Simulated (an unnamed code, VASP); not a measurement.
Two plane-wave programs on Ga3Sb2As

```
CELL_PARAMETERS angstrom
-2.01918 2.01918 8.56668
2.01918 -2.01918 8.56668
2.01918 2.01918 -8.56668
ATOMIC_POSITIONS crystal
Ga 0.83333 0.83333 0.00000
Ga 0.50000 0.50000 0.00000
Ga 0.16667 0.16667 0.00000
Sb 0.58333 0.08333 0.50000
Sb 0.91667 0.41667 0.50000
As 0.25000 0.75000 0.50000
```

Alike in both runs: task relaxation of cell and atoms; functional PBE; k mesh 6 × 6 × 6; occupations gaussian, width 0.1 eV; no spin polarisation.

|  | VASP | unnamed code |
| --- | --- | --- |
| version | VASP 6.6.1 | unnamed code |
| potentials or method | VASP PAW PBE potentials, release 64 (Ga_d, Sb, As) | scalar-relativistic, plane waves, PAW |
| plane-wave cutoff (eV) | 600 | 420 |
| valence electrons in the cell | 54 | 84 |

VASP gave:

```
gap on the k mesh at the Fermi level, each at its own relaxed structure (eV)  : none
relaxed volume (Å³/atom)                                                      : 27.95
relaxed length of the cell vector where the two differ most in proportion (Å) : 9.567
```

**Question.** What did the unnamed code give for the same quantities?

**Answer.** gap on the k mesh at the Fermi level, each at its own relaxed structure (eV): none; relaxed volume (Å³/atom): 27.80; relaxed length of the cell vector where the two differ most in proportion (Å): 9.555.

A gap of «none» marks a metal or a gap that the smearing closes. VASP's potentials hold 54 valence electrons a cell and the unnamed code's 84, so a difference there can come from the potentials and not from the codes.

The k mesh is coarse, so the values compare programs but aren't converged. Neither program's run includes spin-orbit coupling. Noted on VASP's run: the volume moved by over 15 %.

Time and hardware:

|  | VASP | unnamed code |
| --- | --- | --- |
| wall time | not given | 226 s |
| run on | 1 core | 1 thread |
| processor | AMD EPYC 9R45 (Zen 5) | Intel Xeon at 2.5 GHz (Skylake/Cascade Lake) |
| launch command | `mpirun -np 1 vasp_std > vasp.out` | `dft run input.yaml --threads 1 --pin off --max-ram 2560MiB --backend cpu --events-out ev --progress --plain --runs-dir out` |

Each time is that of a single run on a shared host, so it is rough. The unnamed code's time covers its whole relaxation, of 5 steps. The unnamed code was a development build. These times show the scale of the cost.
